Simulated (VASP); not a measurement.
# Ca2O3 (Im-3m) in VASP: further runs, part 2 of 2

VASP 6.6.1.

## Step 3: Relaxation of cell and atoms, PBE

This run uses another cell than the first one, of 13.82 Å³/atom.

INCAR reads:

```
ALGO = Normal
EDIFF = 1E-7
EDIFFG = -0.01
ENCUT = 600
GGA = PE
IBRION = 2
ISIF = 3
ISMEAR = 0
LASPH = T
LCHARG = F
LREAL = F
LWAVE = F
NELM = 100
NSW = 100
PREC = Accurate
SIGMA = 0.1
```

KPOINTS reads:

```
k-points
0
Gamma
  8 8 8
```

POSCAR reads:

```
Ca2O3
1.0
   -3.2567881324      3.2567881324      3.2567881324
    3.2567881324     -3.2567881324      3.2567881324
    3.2567881324      3.2567881324     -3.2567881324
Ca O
4 6
Direct
    0.5000000000      0.5000000000      0.5000000000
    0.0000000000      0.0000000000      0.5000000000
    0.0000000000      0.5000000000      0.0000000000
    0.5000000000      0.0000000000      0.0000000000
    0.0000000000      0.3449307112      0.3449307112
    0.0000000000      0.6550692888      0.6550692888
    0.3449307112      0.0000000000      0.3449307112
    0.6550692888      0.0000000000      0.6550692888
    0.3449307112      0.3449307112      0.0000000000
    0.6550692888      0.6550692888      0.0000000000
```

Potentials or basis: VASP PAW PBE potentials, release 64 (Ca_sv, O).

On the command line:

```
$ cat potpaw_PBE.64/Ca_sv/POTCAR potpaw_PBE.64/O/POTCAR > POTCAR
$ mpirun -np 1 vasp_std > vasp.out
```

OUTCAR:

```text
EDIFF = 1E-7
   EDIFFG = -0.01
   ENCUT = 600
   GGA = PE
   IBRION = 2
   ISIF = 3
   ISMEAR = 0
   LASPH = T
   LREAL = F
   NELM = 100
   NSW = 100
   PREC = Accurate

 ion  position               nearest neighbor table
   1  0.500  0.500  0.500-   6 2.38   8 2.38  10 2.38   9 2.38   7 2.38   5 2.38
   2  0.000  0.000  0.500-   5 2.38   6 2.38   7 2.38   8 2.38   9 2.38  10 2.38
   3  0.000  0.500  0.000-   5 2.38   6 2.38   9 2.38  10 2.38   7 2.38   8 2.38
   4  0.500  0.000  0.000-   7 2.38   8 2.38   9 2.38  10 2.38   5 2.38   6 2.38
   5  0.000  0.345  0.345-   2 2.38   3 2.38   1 2.38   4 2.38
   6  0.000  0.655  0.655-   2 2.38   3 2.38   4 2.38   1 2.38
   7  0.345  0.000  0.345-   2 2.38   4 2.38   1 2.38   3 2.38
   8  0.655  0.000  0.655-   2 2.38   4 2.38   3 2.38   1 2.38
   9  0.345  0.345  0.000-   3 2.38   4 2.38   1 2.38   2 2.38
  10  0.655  0.655  0.000-   3 2.38   4 2.38   2 2.38   1 2.38

  LATTYP: Found a body centered cubic cell.
 ALAT       =     6.5135762648

  Lattice vectors:

 A1 = (  -3.2567881324,   3.2567881324,   3.2567881324)
 A2 = (   3.2567881324,  -3.2567881324,   3.2567881324)
 A3 = (   3.2567881324,   3.2567881324,  -3.2567881324)

Analysis of symmetry for initial positions (statically):
=====================================================================
 Subroutine PRICEL returns:
 Original cell was already a primitive cell.

 Routine SETGRP: Setting up the symmetry group for a
 body centered cubic supercell.

 Subroutine GETGRP returns: Found 48 space group operations
 (whereof 48 operations were pure point group operations)
 out of a pool of 48 trial point group operations.

The static configuration has the point symmetry O_h .

Analysis of symmetry for dynamics (positions and initial velocities):
=====================================================================
 Subroutine PRICEL returns:
 Original cell was already a primitive cell.

 Routine SETGRP: Setting up the symmetry group for a
 body centered cubic supercell.

[... 144 lines left out ...]
   LORBIT       =      0    0 simple, 1 ext, 2 COOP (PROOUT), +10 PAW based schemes
   GGA     = PE    functional components
   LHFCALC =     F    Hartree Fock is set to
   AEXX    =    0.0000 exact exchange contribution
   IVDW    =     0    specifies the selected vdW correction
   LEPSILON=     F    determine dielectric tensor
   LRPA    =     F    only Hartree local field effects (RPA)
 conjugate gradient relaxation of ions
 non-spin polarized calculation
 Gauss-broadening in eV      SIGMA  =   0.10
  energy-cutoff  :      600.00
  volume of cell :      138.17
 maximum number of plane-waves:      4664
 NGX is ok and might be reduce to    48

--------------------------------------- Ionic step        1  -------------------------------------------

 number of electron      76.0000015 magnetization

 Free energy of the ion-electron system (eV)
  ---------------------------------------------------
  ext. energy  EPLUGINS =         0.00000000
  ---------------------------------------------------
  free energy    TOTEN  =       -57.32534702 eV

  energy without entropy =      -57.31072303  energy(sigma->0) =      -57.31803502

------------------------ aborting loop because EDIFF is reached ----------------------------------------

  FORCE on cell =-STRESS in cart. coord.  units (eV):
  Direction    XX          YY          ZZ          XY          YZ          ZX
  --------------------------------------------------------------------------------------
  -------------------------------------------------------------------------------------
  Total        0.5884353      0.5884353      0.5884353     -0.0000000      0.0000000      0.0000000
  in kB        6.8230848      6.8230848      6.8230848     -0.0000000      0.0000000      0.0000000
  external PRESSURE =       6.8230848 kB  Pullay stress =       0.0000000 kB
[... 163 lines left out ...]
--------------------------------------- Ionic step        5  -------------------------------------------

 number of electron      76.0000009 magnetization

 Free energy of the ion-electron system (eV)
  ---------------------------------------------------
  ext. energy  EPLUGINS =         0.00000000
  ---------------------------------------------------
  free energy    TOTEN  =       -57.32758135 eV

  energy without entropy =      -57.31287402  energy(sigma->0) =      -57.32022768

 E-fermi :   2.6584     XC(G=0): -10.0963

 val. band max:        2.6369932357   @ k =  -0.3750   0.3750   0.3750
 cond. band min:       2.6735146509   @ k =   0.5000   0.5000   0.3750
 fundamental gap:      0.0365214152
 Fermi energy:         2.6584332115

 k-point     1 :       0.0000    0.0000    0.0000
  band No.  band energies     occupation
      1     -36.2514      2.00000
      2     -36.1482      2.00000
      3     -36.1482      2.00000
      4     -36.1482      2.00000
      5     -17.8152      2.00000
      6     -17.8152      2.00000
[... 1141 lines left out ...]
     44       7.7959      0.00000
     45       8.3282      0.00000

 [... further k-points ...]
[... 5 lines left out ...]
  --------------------------------------------------------------------------------------
  -------------------------------------------------------------------------------------
  Total        0.0021869      0.0021869      0.0021869     -0.0000000     -0.0000000      0.0000000
  in kB        0.0251843      0.0251843      0.0251843     -0.0000000     -0.0000000      0.0000000
  external PRESSURE =       0.0251843 kB  Pullay stress =       0.0000000 kB
[... 25 lines left out ...]
  FREE ENERGIE OF THE ION-ELECTRON SYSTEM (eV)
  ---------------------------------------------------
  free  energy   TOTEN  =       -57.3275813502 eV

  energy  without entropy=      -57.3128740185  energy(sigma->0) =      -57.32022768

 reached required accuracy - stopping structural energy minimisation
```

OSZICAR:

```text
N       E                     dE             d eps       ncg     rms          rms(c)
DAV:   1     0.915298215507E+03    0.91530E+03   -0.43161E+04  2610   0.190E+03
DAV:   2     0.225567685489E+02   -0.89274E+03   -0.87699E+03  3165   0.521E+02
[... 51 lines left out ...]
DAV:   2    -0.573275831833E+02   -0.12149E-04   -0.17771E-04  2890   0.655E-02    0.143E-02
DAV:   3    -0.573275809225E+02    0.22608E-05   -0.41699E-06  3454   0.145E-02    0.708E-03
DAV:   4    -0.573275806801E+02    0.24234E-06   -0.27924E-06  3483   0.993E-03    0.157E-03
DAV:   5    -0.573275809705E+02   -0.29033E-06   -0.48923E-07  2713   0.363E-03    0.961E-04
DAV:   6    -0.573275811741E+02   -0.20367E-06   -0.42488E-08  1545   0.126E-03    0.604E-04
DAV:   7    -0.573275813532E+02   -0.17904E-06   -0.33231E-08  1515   0.141E-03    0.136E-04
DAV:   8    -0.573275813502E+02    0.29313E-08   -0.92059E-09  1490   0.518E-04
   5 F= -.57327581E+02 E0= -.57320228E+02  d E =-.313934E-04
```

Wall time 7.7 min (1 thread of Intel Xeon 6975P-C (Granite Rapids), shared host); peak memory 0.43 GiB.

What came out:

| Quantity | Value |
| --- | --- |
| Free energy | -57.3276 eV |
| Relaxed volume | 13.91 Å³/atom |
| Relaxed cell | a = 5.654 Å, b = 5.654 Å, c = 5.654 Å, α = 109.47°, β = 109.47°, γ = 109.47° |
| Space group after relaxing (to 0.1 Å) | Im-3m (No. 229) |
| Energy gained by relaxing | 0.2 meV/atom |
| Ionic steps | 5 |
| Pressure after relaxing | 0.0 GPa |
| Largest force after relaxing | 0.007 eV/Å |
| Band gap on the k mesh | zero (bands 38 and 39 overlap by 0.42 eV) |

Forces on the atoms (eV/Å):
```
Ca   0.000  0.000  0.000
Ca   0.000  0.000  0.000
Ca   0.000  0.000  0.000
Ca   0.000  0.000  0.000
O    0.007  0.000  0.000
O   -0.007  0.000  0.000
O    0.000  0.007  0.000
O    0.000 -0.007  0.000
O    0.000  0.000  0.007
O    0.000  0.000 -0.007
```

Step by step:
| step | energy change (eV) | largest force (eV/Å) | pressure (GPa) | volume (Å³) |
| --- | --- | --- | --- | --- |
| 1 | 0.0000 | 0.0316 | 0.68 | 138.17 |
| 2 | -0.0021 | 0.0078 | -0.15 | 139.35 |
| 3 | -0.0022 | 0.0117 | -0.02 | 139.16 |
| 4 | -0.0022 | 0.0121 | 0.00 | 139.14 |
| 5 | -0.0022 | 0.0070 | 0.00 | 139.12 |

Final structure:
```
CELL_PARAMETERS angstrom
-3.26423 3.26423 3.26423
3.26423 -3.26423 3.26423
3.26423 3.26423 -3.26423
ATOMIC_POSITIONS crystal
Ca 0.50000 0.50000 0.50000
Ca 0.00000 0.00000 0.50000
Ca 0.00000 0.50000 0.00000
Ca 0.50000 0.00000 0.00000
O 0.00000 0.34521 0.34521
O 0.00000 0.65479 0.65479
O 0.34521 0.00000 0.34521
O 0.65479 0.00000 0.65479
O 0.34521 0.34521 0.00000
O 0.65479 0.65479 0.00000
```

Caveat: semilocal functionals underestimate gaps, and a narrow one can read as zero.

The gap in the log of VASP goes by the Fermi energy; the results here count the filled bands.